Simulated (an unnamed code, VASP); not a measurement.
## TiAl5 in VASP and in the unnamed code

```
Ti Al
1.0
     2.86432    0.00000    0.00000
    -1.43216    2.48057    0.00000
     0.00000    0.00000   14.01966
Ti Al
1 5
Direct
  0.66667 0.33333 0.33957
  0.00000 0.00000 0.00712
  0.33333 0.66667 0.17487
  0.33333 0.66667 0.50276
  0.66667 0.33333 0.66868
  0.33333 0.66667 0.83922
```

Alike in both runs: functional PBE; k mesh 6 × 6 × 2; occupations gaussian, width 0.1 eV; no spin polarisation.

The unnamed code relaxed the structure, and its values are those at the end. VASP's run is a single point on that final structure, the one shown.

```csv
,VASP,unnamed code
version,VASP 6.6.1,unnamed code
potentials or method,"VASP PAW PBE potentials, release 64 (Ti_sv, Al)","scalar-relativistic, plane waves, PAW"
plane-wave cutoff (eV),520,420
valence electrons in the cell,27,27
```

The unnamed code gave:

| Item | Value |
| --- | --- |
| gap on the k mesh at the Fermi level (eV) | none |
| pressure (GPa) | 0.3 |
| rms of the force components (eV/Å) | 0.003 |

Question: What did VASP give for the same quantities?

Answer: gap on the k mesh at the Fermi level (eV): none; pressure (GPa): 0.2; rms of the force components (eV/Å): 0.003.

A gap of «none» marks a metal or a gap that the smearing closes.

The k mesh is coarse, so the values compare programs but aren't converged.

Cost of the runs:

- unnamed code: 9.2 s of wall time on 1 thread of an AMD EPYC 9R45 (Zen 5), started by `dft run input.yaml --threads 1 --pin off --max-ram 2560MiB --backend cpu --events-out ev --progress --plain --runs-dir out`.

Each run was timed once on a shared host, so it is rough. The unnamed code's time covers its whole relaxation, of 7 steps. The unnamed code was a development build.
